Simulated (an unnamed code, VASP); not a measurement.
# W in VASP and in the unnamed code

The input INCAR:

```
SYSTEM = W
PREC = Accurate
ENCUT = 520
EDIFF = 1E-7
ISMEAR = 0
SIGMA = 0.15
LREAL = .FALSE.
LASPH = .TRUE.
NELM = 80
ALGO = Fast
ISIF = 2
LWAVE = .FALSE.
LCHARG = .FALSE.
NBANDS = 13
```

Contents of KPOINTS:

```
regular mesh
0
G
  20 20 20
  0 0 0
```

The input POSCAR:

```
W
1.0
    0.0000000000      1.9864787842      1.6885069666
    1.9864787842      0.0000000000      1.6885069666
    1.9864787842      1.9864787842      0.0000000000
W
1
Direct
    0.0000000000      0.0000000000      0.0000000000
```

Input for the unnamed code:

```yaml
crystal:
  lattice:
    - [0.0, 1.9864787842, 1.6885069666]
    - [1.9864787842, 0.0, 1.6885069666]
    - [1.9864787842, 1.9864787842, 0.0]
  atoms:
    - { symbol: W, position: [0.0, 0.0, 0.0] }
basis:
  ecutwfc: 420
kpoints:
  mp_grid: { grid: [20, 20, 20] }
hamiltonian:
  xc: lda
  pseudopotentials: { kind: paw, paw: { folder: soft_1 } }
scf:
  occupations: { method: gaussian, width: 0.15 }
output:
  forces: true
  stress: true
  eigenvalues: true
```

Change from the starting cell: engineering shear strain xz +0.0000, normal strain along z -0.1500.

Alike in both runs: task single point; functional LDA; k mesh 20 × 20 × 20; occupations gaussian, width 0.15 eV; no spin polarisation.

|  | VASP | unnamed code |
| --- | --- | --- |
| version | VASP 6.6.1 | unnamed code |
| potentials or method | VASP PAW LDA potentials, release 64 (W_sv) | scalar-relativistic, plane waves, PAW |
| plane-wave cutoff (eV) | 520 | 420 |
| valence electrons in the cell | 14 | 14 |

```tsv
	VASP	unnamed code	unnamed code less VASP
gap on the k mesh at the Fermi level (eV)	none	none	-
pressure (GPa)	73.6	70.1	-3.48
traceless stress, the component that is largest in VASP (GPa)	-29.99	-29.80	+0.186
```

The unnamed code warns that its potentials were made for another functional, while VASP's fit it. LDA's correlation is that of Perdew and Zunger in VASP and of Perdew and Wang (1992) in the unnamed code. A gap of «none» marks a metal or a gap that the smearing closes. Both programs put the cell under a high pressure, so it lies far from rest at this level.

Spin-orbit coupling is off throughout. Noted on VASP's run: the cell as given lies far from equilibrium.

Run times:

|  | VASP | unnamed code |
| --- | --- | --- |
| wall time | not given | 2 s |
| run on | 1 core | 1 thread |
| processor | Intel Xeon 8259CL | AMD EPYC 9R45 (Zen 5) |
| launch command | `mpirun -np 1 vasp_std > vasp.out` | `dft run input.yaml --threads 1 --pin off --max-ram 2048MiB --backend cpu --events-out ev --progress --plain --runs-dir out` |

Each run was timed once on a shared host, so it is rough. A run may also have computed things that aren't shown. The unnamed code was a development build.
